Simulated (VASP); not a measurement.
# Fe2CO3 (C2/c) in VASP: single point with PBE+U

Aim: the single point of Fe2CO3 with PBE+U.

Program: VASP 6.6.1. These are calculated values, not measurements. Logs are shortened: lines on timing, memory, paths and dates and some standing lists are left out, and cuts for length are marked.

## 1. The cell of the first run

It takes space group C2/c (No. 15, monoclinic). The conventional cell has a = 8.469 Å, b = 5.047 Å, c = 6.268 Å, α = 90.00°, β = 114.50°, γ = 90.00°. Within 2.6 Å of Fe (site symmetry 1) lie 4 O at 1.97 to 2.02 Å. O (site symmetry 1) has 1 C at 1.28 Å within 1.7 Å. O (site symmetry 2) has 1 C at 1.29 Å within 1.7 Å. Within 1.7 Å of C (site symmetry 2) lie 3 O at 1.28 to 1.29 Å.

## 2. Single point, PBE+U, collinear spin, antiferromagnetic start

File INCAR:

```
SYSTEM = Fe2CO3
ALGO = Normal ; EDIFF = 1E-6
ENCUT = 520 ; GGA = PE
ISIF = 2 ; ISMEAR = 1
ISPIN = 2 ; ISYM = 0
LASPH = .TRUE. ; LCHARG = .FALSE.
LDAU = .TRUE. ; LDAUJ = 0 0 0
LDAUL = 2 -1 -1 ; LDAUPRINT = 1
LDAUTYPE = 2 ; LDAUU = 4.92 0 0
LMAXMIX = 4 ; LORBIT = 11
LREAL = .FALSE. ; LWAVE = .FALSE.
MAGMOM = 2.67 2.67 -2.67 -2.67 -0.01 -0.01 0.01 0.01 0 0 0.01 -0.01 ; NBANDS = 54
NELM = 150 ; PREC = Accurate
SIGMA = 0.0335
```

File KPOINTS:

```
k-points
0
G
  4 4 3
  0 0 0
```

File POSCAR:

```
Fe2CO3
1.0
    4.2344621900      2.5235171000      0.0000000000
    4.2344621900     -2.5235171000      0.0000000000
    2.5994750100      0.0000000000     -5.7040175800
Fe O C
4 6 2
Direct
    0.6530000000      0.7530000000      0.1600000000
    0.2470000000      0.3470000000      0.3400000000
    0.3470000000      0.2470000000      0.8400000000
    0.7530000000      0.6530000000      0.6600000000
    0.0780000000      0.2120000000      0.6800000000
    0.7880000000      0.9220000000      0.8200000000
    0.9220000000      0.7880000000      0.3200000000
    0.2120000000      0.0780000000      0.1800000000
    0.3130000000      0.6870000000      0.7500000000
    0.6870000000      0.3130000000      0.2500000000
    0.0570000000      0.9430000000      0.7500000000
    0.9430000000      0.0570000000      0.2500000000
```

Potentials or basis: VASP PAW PBE potentials, release 64 (Fe, O, C).

The run is started by

```bash
> cat potpaw_PBE.64/Fe/POTCAR potpaw_PBE.64/O/POTCAR potpaw_PBE.64/C/POTCAR > POTCAR
> mpirun -np 1 vasp_std > vasp.out
```

OUTCAR:

```text
SYSTEM = Fe2CO3
   EDIFF = 1E-6
   ENCUT = 520
   GGA = PE
   ISIF = 2
   ISMEAR = 1
   ISPIN = 2
   ISYM = 0
   LASPH = .TRUE.
   LORBIT = 11
   LREAL = .FALSE.
   NELM = 150
   PREC = Accurate

 ion  position               nearest neighbor table
   1  0.653  0.753  0.160-  10 1.97   6 1.98   8 1.99   7 2.02   3 2.72   2 3.00   2 3.00
   2  0.247  0.347  0.340-  10 1.97   5 1.98   7 1.99   8 2.02   4 2.72   1 3.00   1 3.00
   3  0.347  0.247  0.840-   9 1.97   8 1.98   6 1.99   5 2.02   1 2.72   4 3.00   4 3.00
   4  0.753  0.653  0.660-   9 1.97   7 1.98   5 1.99   6 2.02   2 2.72   3 3.00   3 3.00
   5  0.078  0.212  0.680-  11 1.28   2 1.98   4 1.99   3 2.02
   6  0.788  0.922  0.820-  11 1.28   1 1.98   3 1.99   4 2.02
   7  0.922  0.788  0.320-  12 1.28   4 1.98   2 1.99   1 2.02
   8  0.212  0.078  0.180-  12 1.28   3 1.98   1 1.99   2 2.02
   9  0.313  0.687  0.750-  11 1.29   4 1.97   3 1.97
  10  0.687  0.313  0.250-  12 1.29   2 1.97   1 1.97
  11  0.057  0.943  0.750-   5 1.28   6 1.28   9 1.29
  12  0.943  0.057  0.250-   7 1.28   8 1.28  10 1.29

IMPORTANT INFORMATION: All symmetrisations will be switched off!
NOSYMM: (Re-)initialisation of all symmetry stuff for point group C_1.

----------------------------------------------------------------------------------------

                                     Primitive cell

  volume of cell :     121.9033

  direct lattice vectors                    reciprocal lattice vectors
     4.234462190  2.523517100  0.000000000     0.118078749  0.198136165  0.053811678
     4.234462190 -2.523517100  0.000000000     0.118078749 -0.198136165  0.053811678
     2.599475010  0.000000000 -5.704017580     0.000000000  0.000000000 -0.175315028

  length of vectors
     4.929382171  4.929382171  6.268419807     0.236846422  0.236846422  0.175315028

  position of ions in fractional coordinates (direct lattice)
     0.653000000  0.753000000  0.160000000
     0.247000000  0.347000000  0.340000000
     0.347000000  0.247000000  0.840000000
     0.753000000  0.653000000  0.660000000
     0.078000000  0.212000000  0.680000000
     0.788000000  0.922000000  0.820000000
     0.922000000  0.788000000  0.320000000
     0.212000000  0.078000000  0.180000000
     0.313000000  0.687000000  0.750000000
     0.687000000  0.313000000  0.250000000
     0.057000000  0.943000000  0.750000000
     0.943000000  0.057000000  0.250000000

  ion indices of the primitive-cell ions
   primitive index   ion index
                 1           1
                 2           2
                 3           3
                 4           4
                 5           5
[... 265 lines left out ...]

 E-fermi :   5.6505     XC(G=0): -10.9786

 val. band max:        5.6253154828   @ k =   0.5000   0.5000   0.3333
 cond. band min:       5.6718051601   @ k =   0.0000   0.0000   0.0000
 fundamental gap:      0.0464896773
 Fermi energy:         5.6504744974

 spin component 1

 k-point     1 :       0.0000    0.0000    0.0000
  band No.  band energies     occupation
      1     -20.5444      1.00000
      2     -20.2989      1.00000
      3     -17.6233      1.00000
      4     -17.5745      1.00000
      5     -17.0587      1.00000
      6     -16.9845      1.00000
[... 2537 lines left out ...]
     49      10.8410      0.00000
     50      11.3756      0.00000

 [... further k-points ...]

 [bands above 50 left out]

------------------------ aborting loop because EDIFF is reached ----------------------------------------

  FORCE on cell =-STRESS in cart. coord.  units (eV):
  Direction    XX          YY          ZZ          XY          YZ          ZX
  --------------------------------------------------------------------------------------
  -------------------------------------------------------------------------------------
  Total       21.4531104     19.7962144     17.0084118      0.0000026      0.0000209      4.0059670
  in kB      281.9586926    260.1820722    223.5419225      0.0000338      0.0002749     52.6505103
  external PRESSURE =     255.2275625 kB  Pullay stress =       0.0000000 kB

 VOLUME and BASIS-vectors are now :
 -----------------------------------------------------------------------------
  energy-cutoff  :      520.00
  volume of cell :      121.90
      direct lattice vectors                 reciprocal lattice vectors
     4.234462190  2.523517100  0.000000000     0.118078749  0.198136165  0.053811678
     4.234462190 -2.523517100  0.000000000     0.118078749 -0.198136165  0.053811678
     2.599475010  0.000000000 -5.704017580     0.000000000  0.000000000 -0.175315028

 POSITION                                       TOTAL-FORCE (eV/Angst)
 -----------------------------------------------------------------------------------
      6.36957     -0.25235     -0.91264        -0.403883      0.590670     -0.815667
      3.39909     -0.25235     -1.93937         0.403882      0.590670      0.815668
      4.69883      0.25235     -4.79137         0.403854     -0.590673      0.815717
      7.66931      0.25235     -3.76465        -0.403862     -0.590668     -0.815721
      2.99564     -0.33815     -3.87873        -0.364027     -0.230466     -0.653349
      9.37250     -0.33815     -4.67729         0.364029     -0.230470      0.653351
      8.07276      0.33815     -1.82529         0.364015      0.230492      0.653396
      1.69590      0.33815     -1.02672        -0.364015      0.230490     -0.653396
      6.18407     -0.94380     -4.27801         0.000004     -0.707521      0.000003
      4.88433      0.94380     -1.42600        -0.000002      0.707416     -0.000003
      6.18407     -2.23584     -4.27801        -0.000002      1.438381     -0.000001
      4.88433      2.23584     -1.42600         0.000007     -1.438319      0.000001
 -----------------------------------------------------------------------------------
    total drift:                               -0.000011      0.000018     -0.000001

  FREE ENERGIE OF THE ION-ELECTRON SYSTEM (eV)
  ---------------------------------------------------
  free  energy   TOTEN  =       -77.0877595919 eV

  energy  without entropy=      -77.0877950554  energy(sigma->0) =      -77.08777141

 total charge

# of ion       s       p       d       tot
------------------------------------------
    1        0.262   0.361   6.704   7.327
    2        0.262   0.361   6.704   7.327
    3        0.262   0.361   6.704   7.327
    4        0.262   0.361   6.704   7.327
    5        1.557   3.657   0.000   5.214
    6        1.557   3.657   0.000   5.214
    7        1.557   3.657   0.000   5.214
    8        1.557   3.657   0.000   5.214
    9        1.559   3.614   0.000   5.173
   10        1.559   3.614   0.000   5.173
   11        0.853   1.758   0.000   2.611
   12        0.853   1.758   0.000   2.611
--------------------------------------------------
tot         12.101  26.815  26.815  65.731

 magnetization (x)

# of ion       s       p       d       tot
------------------------------------------
    1        0.015   0.037   2.819   2.871
    2        0.015   0.037   2.819   2.871
    3       -0.015  -0.037  -2.819  -2.871
    4       -0.015  -0.037  -2.819  -2.871
    5       -0.002  -0.010   0.000  -0.011
    6       -0.002  -0.010   0.000  -0.011
    7        0.002   0.010   0.000   0.011
    8        0.002   0.010   0.000   0.011
    9       -0.000   0.004   0.000   0.003
   10        0.000  -0.004   0.000  -0.003
   11        0.001   0.023   0.000   0.024
   12       -0.001  -0.023   0.000  -0.024
--------------------------------------------------
tot          0.000  -0.000   0.000   0.000
```

Wall time 18 min (1 thread of Intel Xeon Platinum 8259CL at 2.50GHz (Skylake/Cascade Lake), shared host); peak memory 0.48 GiB.

What came out:

```yaml
Free_energy: -77.0878 eV
Pressure: 25.5 GPa
Largest_force: 1.438 eV/Å
Band_gap_on_the_k_mesh: 0.05 eV (least direct gap 0.36 eV)
Net_moment: 0.00 μB per cell
Site_moments: Fe +2.87, -2.87 (each value once); O -0.01, +0.01, +0.00, -0.00 (each value once); C +0.02, -0.02 μB
Valence_electrons_inside_the_program's_atomic_spheres: Fe 7.33; O 5.21, 5.17 (each value once); C 2.61
```

Forces on the atoms (eV/Å):
```
Fe  -0.404  0.591 -0.816
Fe   0.404  0.591  0.816
Fe   0.404 -0.591  0.816
Fe  -0.404 -0.591 -0.816
O   -0.364 -0.230 -0.653
O    0.364 -0.230  0.653
O    0.364  0.230  0.653
O   -0.364  0.230 -0.653
O    0.000 -0.708  0.000
O    0.000  0.707  0.000
C    0.000  1.438  0.000
C    0.000 -1.438  0.000
```

Eigenvalues of the final occupation matrices:
| site | spin | trace | eigenvalues |
| --- | --- | --- | --- |
| site 1 d | 1 | 4.78 | 0.94 0.95 0.95 0.97 0.97 |
| site 1 d | 2 | 1.96 | 0.04 0.05 0.06 0.87 0.93 |
| site 2 d | 1 | 4.78 | 0.94 0.95 0.95 0.97 0.97 |
| site 2 d | 2 | 1.96 | 0.04 0.05 0.06 0.87 0.93 |
| site 3 d | 1 | 1.96 | 0.04 0.05 0.06 0.87 0.93 |
| site 3 d | 2 | 4.78 | 0.94 0.95 0.95 0.97 0.97 |
| site 4 d | 1 | 1.96 | 0.04 0.05 0.06 0.87 0.93 |
| site 4 d | 2 | 4.78 | 0.94 0.95 0.95 0.97 0.97 |

Caveat: the stress differs along the axes, from 22 to 28 GPa; forces of over 1 eV/Å act on the atoms, so gaps and moduli don't describe the material at rest. A k mesh can miss the band edges.
